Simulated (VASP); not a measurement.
# TaAg2F6 (Fm-3m) in VASP: single point with PBE

Aim: the single point of TaAg2F6 with PBE.

Everything below comes from runs of VASP 6.6.1. Logs are shortened: lines on timing, memory, paths and dates and some standing lists are left out, and cuts for length are marked.

## 1. The cell of the first run

The structure is cubic, space group Fm-3m (No. 225). Conventional cell: a = 8.679 Å, b = 8.679 Å, c = 8.679 Å, α = 90.00°, β = 90.00°, γ = 90.00°. Ta (site symmetry m-3m) has 6 F at 1.93 Å within 2.6 Å. Ag (site symmetry -43m) has 12 F at 3.08 Å and 4 Ta at 3.76 Å within 4.1 Å. F (site symmetry 4mm) has 1 Ta at 1.93 Å within 2.6 Å.

## 2. Single point, PBE, collinear spin (atoms taken out)

INCAR

```
SYSTEM = TaAg2F6
ALGO     = Normal         ! electronic algorithm
EDIFF    = 1E-6           ! SCF threshold, eV
ENCUT    = 700            ! plane-wave cutoff, eV
GGA      = PE             ! functional
GGA_COMPAT= .False.      
ISIF     = 2              ! what is computed and relaxed
ISMEAR   = 0              ! smearing method
ISPIN    = 2              ! spin polarisation
LASPH    = .True.         ! aspherical terms in the spheres
LCHARG   = .False.        ! write CHGCAR
LMAXMIX  = 4              ! l up to which the mixer works
LORBIT   = 11             ! projections on sites
LREAL    = .False.        ! projectors in reciprocal space
LWAVE    = .False.        ! write WAVECAR
MAGMOM   = 1 1 1 0 0 0 0 0 0 ! initial moments
NBANDS   = 60             ! bands
NELM     = 200            ! most SCF steps
PREC     = Accurate       ! precision mode
SIGMA    = 0.1            ! smearing width, eV
```

KPOINTS

```
k-points
0
Gamma
  4 4 4
  0 0 0
```

POSCAR

```
TaAg2F6
1.0
    0.0000000000      4.3395635580      4.3395635580
    4.3395635580      0.0000000000      4.3395635580
    4.3395635580      4.3395635580      0.0000000000
Ta Ag F
1 2 6
Direct
    0.0000000000      0.0000000000      0.0000000000
    0.2500000000      0.2500000000      0.2500000000
    0.7500000000      0.7500000000      0.7500000000
    0.7778777367      0.2221222633      0.2221222633
    0.2221222633      0.7778777367      0.7778777367
    0.2221222633      0.7778777367      0.2221222633
    0.7778777367      0.2221222633      0.7778777367
    0.2221222633      0.2221222633      0.7778777367
    0.7778777367      0.7778777367      0.2221222633
```

Potentials or basis: VASP PAW PBE potentials, release 64 (Ta_sv_GW, Ag_sv_GW, F).

Run with:

```console
$ cat potpaw_PBE.64/Ta_sv_GW/POTCAR potpaw_PBE.64/Ag_sv_GW/POTCAR potpaw_PBE.64/F/POTCAR > POTCAR
$ mpirun -np 1 vasp_std > vasp.out
```

OUTCAR:

```text
SYSTEM = TaAg2F6
   EDIFF = 1E-6
   ENCUT = 700
   GGA = PE
   ISIF = 2
   ISMEAR = 0
   ISPIN = 2
   LASPH = .True.
   LORBIT = 11
   LREAL = .False.
   NELM = 200
   PREC = Accurate

 ion  position               nearest neighbor table
   1  0.000  0.000  0.000-   4 1.93   5 1.93   6 1.93   7 1.93   8 1.93   9 1.93
   2  0.250  0.250  0.250-
   3  0.750  0.750  0.750-
   4  0.778  0.222  0.222-   1 1.93
   5  0.222  0.778  0.778-   1 1.93
   6  0.222  0.778  0.222-   1 1.93
   7  0.778  0.222  0.778-   1 1.93
   8  0.222  0.222  0.778-   1 1.93
   9  0.778  0.778  0.222-   1 1.93

  LATTYP: Found a face centered cubic cell.
 ALAT       =     8.6791271160

  Lattice vectors:

 A1 = (   0.0000000000,   4.3395635580,   4.3395635580)
 A2 = (   4.3395635580,   0.0000000000,   4.3395635580)
 A3 = (   4.3395635580,   4.3395635580,   0.0000000000)

Analysis of symmetry for initial positions (statically):
=====================================================================
 Subroutine PRICEL returns:
 Original cell was already a primitive cell.

 Routine SETGRP: Setting up the symmetry group for a
 face centered cubic supercell.

 Subroutine GETGRP returns: Found 48 space group operations
 (whereof 48 operations were pure point group operations)
 out of a pool of 48 trial point group operations.

The static configuration has the point symmetry O_h .

Analysis of symmetry for dynamics (positions and initial velocities):
=====================================================================
 Subroutine PRICEL returns:
 Original cell was already a primitive cell.

 Routine SETGRP: Setting up the symmetry group for a
 face centered cubic supercell.

 Subroutine GETGRP returns: Found 48 space group operations
 (whereof 48 operations were pure point group operations)
 out of a pool of 48 trial point group operations.

The dynamic configuration has the point symmetry O_h .

Analysis of structural, dynamic, and magnetic symmetry:
=====================================================================
 Subroutine PRICEL returns:
 Original cell was already a primitive cell.

 Routine SETGRP: Setting up the symmetry group for a
[... 149 lines left out ...]
  ---------------------------------------------------
  free energy    TOTEN  =       -45.62986441 eV

  energy without entropy =      -45.61612585  energy(sigma->0) =      -45.62299513

 E-fermi :   2.5583     XC(G=0):  -8.8595

 val. band max:        2.5462468592   @ k =   0.5000   0.0000   0.0000
 cond. band min:       2.6435297996   @ k =   0.5000   0.2500   0.0000
 fundamental gap:      0.0972829404
 Fermi energy:         2.5582649670

 spin component 1

 k-point     1 :       0.0000    0.0000    0.0000
  band No.  band energies     occupation
      1     -88.9169      1.00000
      2     -88.9169      1.00000
      3     -69.2195      1.00000
      4     -52.4474      1.00000
      5     -52.4474      1.00000
      6     -52.4474      1.00000
[... 477 lines left out ...]
     57       8.2341      0.00000
     58       9.4325      0.00000
 Fermi energy:         2.5582649670

 spin component 2

 k-point     1 :       0.0000    0.0000    0.0000
  band No.  band energies     occupation
      1     -88.9169      1.00000
      2     -88.9169      1.00000
      3     -69.2194      1.00000
      4     -52.4474      1.00000
      5     -52.4474      1.00000
      6     -52.4474      1.00000
[... 477 lines left out ...]
     57       8.2341      0.00000
     58       9.4325      0.00000
 [bands above 58 left out]

------------------------ aborting loop because EDIFF is reached ----------------------------------------

  FORCE on cell =-STRESS in cart. coord.  units (eV):
  Direction    XX          YY          ZZ          XY          YZ          ZX
  --------------------------------------------------------------------------------------
  -------------------------------------------------------------------------------------
  Total        0.3030364      0.3030364      0.3030364      0.0000000      0.0000000      0.0000000
  in kB        2.9705525      2.9705525      2.9705525      0.0000000      0.0000000      0.0000000
  external PRESSURE =       2.9705525 kB  Pullay stress =       0.0000000 kB

 VOLUME and BASIS-vectors are now :
 -----------------------------------------------------------------------------
  energy-cutoff  :      700.00
  volume of cell :      163.44
      direct lattice vectors                 reciprocal lattice vectors
     0.000000000  4.339563558  4.339563558    -0.115218960  0.115218960  0.115218960
     4.339563558  0.000000000  4.339563558     0.115218960 -0.115218960  0.115218960
     4.339563558  4.339563558  0.000000000     0.115218960  0.115218960 -0.115218960

 POSITION                                       TOTAL-FORCE (eV/Angst)
 -----------------------------------------------------------------------------------
      0.00000      0.00000      0.00000         0.000000     -0.000000     -0.000000
      2.16978      2.16978      2.16978         0.000000     -0.000000     -0.000000
      6.50935      6.50935      6.50935         0.000000     -0.000000     -0.000000
      1.92783      4.33956      4.33956         0.093541     -0.000000     -0.000000
      6.75130      4.33956      4.33956        -0.093541     -0.000000     -0.000000
      4.33956      1.92783      4.33956         0.000000      0.093541     -0.000000
      4.33956      6.75130      4.33956         0.000000     -0.093541     -0.000000
      4.33956      4.33956      1.92783         0.000000     -0.000000      0.093541
      4.33956      4.33956      6.75130         0.000000     -0.000000     -0.093541
 -----------------------------------------------------------------------------------
    total drift:                                0.000000      0.000000      0.000000

  FREE ENERGIE OF THE ION-ELECTRON SYSTEM (eV)
  ---------------------------------------------------
  free  energy   TOTEN  =       -45.6298644062 eV

  energy  without entropy=      -45.6161258521  energy(sigma->0) =      -45.62299513

 total charge

# of ion       s       p       d       f       tot
--------------------------------------------------
    1        3.164   6.121   1.916   0.301  11.503
    2        2.093   5.956   8.703   0.001  16.752
    3        2.093   5.956   8.703   0.001  16.752
    4        1.745   4.333   0.000   0.000   6.079
    5        1.745   4.333   0.000   0.000   6.079
    6        1.745   4.333   0.000   0.000   6.079
    7        1.745   4.333   0.000   0.000   6.079
    8        1.745   4.333   0.000   0.000   6.079
    9        1.745   4.333   0.000   0.000   6.079
--------------------------------------------------
tot         17.821  44.032  19.322   0.303  81.478

 magnetization (x)

# of ion       s       p       d       f       tot
--------------------------------------------------
    1        0.000  -0.000  -0.000  -0.000   0.000
    2        0.000   0.000  -0.000   0.000  -0.000
    3        0.000   0.000  -0.000   0.000  -0.000
    4       -0.000   0.000   0.000   0.000   0.000
    5       -0.000   0.000   0.000   0.000   0.000
    6       -0.000   0.000   0.000   0.000   0.000
    7       -0.000   0.000   0.000   0.000   0.000
    8       -0.000   0.000   0.000   0.000   0.000
    9       -0.000   0.000   0.000   0.000   0.000
--------------------------------------------------
tot          0.000   0.000  -0.000  -0.000   0.000
```

It took 8 min on 1 thread of Intel Xeon Platinum 8559C (Emerald Rapids), shared host; peak memory 0.64 GiB.

What came out:

| Quantity | Value |
| --- | --- |
| Free energy | -45.6299 eV |
| Pressure | 0.3 GPa |
| Largest force | 0.094 eV/Å |
| Net moment | 0.00 μB per cell |
| Valence electrons inside the program's atomic spheres | Ta 11.50; Ag 16.75; F 6.08 |

Forces on the atoms (eV/Å):
```
Ta   0.000  0.000  0.000
Ag   0.000  0.000  0.000
Ag   0.000  0.000  0.000
F    0.094  0.000  0.000
F   -0.094  0.000  0.000
F    0.000  0.094  0.000
F    0.000 -0.094  0.000
F    0.000  0.000  0.094
F    0.000  0.000 -0.094
```

Caveat: the cell differs from its parent crystal (atoms taken out); spin-orbit coupling is left out, which moves the levels of the heavy elements.
